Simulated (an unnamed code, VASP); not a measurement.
# Two plane-wave programs on Cd

File INCAR:

```
  PREC = Accurate
  ENCUT = 520
  EDIFF = 1E-8
  ISMEAR = -1
  SIGMA = 0.05
  LREAL = False
  LASPH = True
  NELM = 150
  ALGO = Normal
  ISIF = 2
  LWAVE = False
  LCHARG = False
  MAGMOM = 0 0 0 0 0 0
  LORBIT = 11
  LSORBIT = True
  GGA_COMPAT = False
  LORBMOM = True
  GGA = PE
  LEFG = True
  NBANDS = 36
```

File KPOINTS:

```
Automatic mesh
0
Gamma
  13 13 6
```

File POSCAR:

```
Cd
1.0
    2.9788725081      0.0000000000      0.0000000000
   -1.4894362540      2.5797792666      0.0000000000
    0.0000000000      0.0000000000      5.6176500000
Cd
2
Direct
    0.3333333333      0.6666666667      0.2500000000
    0.6666666667      0.3333333333      0.7500000000
```

Input for the unnamed code:

```yaml
crystal:
  lattice:
    - [2.9788725081, 0.0, 0.0]
    - [-1.489436254, 2.5797792666, 0.0]
    - [0.0, 0.0, 5.61765]
  atoms:
    - { symbol: Cd, position: [0.3333333333, 0.6666666667, 0.25] }
    - { symbol: Cd, position: [0.6666666667, 0.3333333333, 0.75] }
kpoints:
  mp_grid: { grid: [13, 13, 6] }
scf:
  occupations: { method: fermi_dirac, width: 0.05 }
hamiltonian:
  xc: pbe
  pseudopotentials: { kind: paw_fr }
output:
  forces: true
  stress: true
  populations: true
  efg: { contact_densities: true }
magnetization:
  noncollinear: true
  spin_orbit: true
```

Alike in both runs: task electric field gradients; functional PBE; k mesh 13 × 13 × 6; occupations fermi-dirac, width 0.05 eV; non-collinear spin, spin-orbit coupling.

|  | VASP | unnamed code |
| --- | --- | --- |
| version | VASP 6.6.1 | unnamed code |
| potentials or method | VASP PAW PBE potentials, release 64 (Cd) | plane-wave PAW |
| plane-wave cutoff (eV) | 520 | 420 |
| valence electrons in the cell | 24 | 40 |

The unnamed code gave:

```
pressure (GPa)                                                : 2.7
traceless stress, the component that is largest in VASP (GPa) : -0.82
size of Vzz on the site where it differs most (V/Å²)          : 73.7
```

Q: What did VASP give for the same quantities?

A: Pressure (GPa): 3.0; traceless stress, the component that is largest in VASP (GPa): -0.98; size of Vzz on the site where it differs most (V/Å²): 79.6.

With one functional, cell and mesh, what is left measures potentials, basis and numerics. VASP's potentials hold 24 valence electrons a cell and the unnamed code's 40, so a difference there can come from the potentials and not from the codes.

Time and hardware:

- unnamed code: 32 s of wall time on 1 thread of an Arm Neoverse V2, started by `dft run input.yaml --threads 1 --pin off --max-ram 3072MiB --backend cpu --events-out ev --progress --plain --runs-dir out`.

Each time is that of a single run on a host shared with other jobs, which can slow it. A time includes anything else that the run computed. The unnamed code was a development build. These times show the scale of the cost.
